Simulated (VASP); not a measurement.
Set up this calculation in VASP 6.6.1, as the native input.

| Quantity | Value |
| --- | --- |
| Task | single point |
| Functional | PBEsol |
| Potentials or basis | VASP PAW PBE potentials, release 64 (Pb_d, S) |
| Cutoff | 500 eV |
| k mesh | 4 × 4 × 4 |
| Occupations | gaussian, width 0.01 eV |
| Spin | no spin polarisation |
| Dipole correction | no |
| Further INCAR settings | ALGO = Normal; EDIFF = 1e-06; NBANDS = 17 |

The structure of PbS (Galena) lies in POSCAR:

```
PbS
1.0
    0.0000000000      2.9657500000      2.9657500000
    2.9657500000      0.0000000000      2.9657500000
    2.9657500000      2.9657500000      0.0000000000
Pb S
1 1
Direct
    0.0000000000      0.0000000000      0.0000000000
    0.5000000000      0.5000000000      0.5000000000
```

The input as run:

INCAR

```
PREC = Accurate
ENCUT = 500
EDIFF = 1E-6
ISMEAR = 0
SIGMA = 0.01
LREAL = False
LASPH = True
NELM = 120
ALGO = Normal
ISIF = 2
LWAVE = False
LCHARG = False
GGA = PS
NBANDS = 17
GGA_COMPAT = False
```

KPOINTS

```
regular mesh
0
Gamma
  4 4 4
```

Potentials or basis: VASP PAW PBE potentials, release 64 (Pb_d, S).

Launch:

```sh
$ cat potpaw_PBE.64/Pb_d/POTCAR potpaw_PBE.64/S/POTCAR > POTCAR
$ mpirun -np 1 vasp_std > vasp.out
```

It gave:

| Item | Value |
| --- | --- |
| Pressure | -0.8 GPa |
| Band gap on the k mesh | 0.25 eV, direct |

Caveat: the k points lie up to 0.46 Å⁻¹ apart; the PAW data sets were made with another functional, which shifts forces and pressure a little; spin-orbit coupling is left out, which moves the levels of the heavy elements.

Run time: 9.7 s on 1 thread of Intel(R) Xeon(R) Platinum 8375C CPU @ 2.90GHz (Ice Lake), on a shared host, peak memory 0.17 GiB.
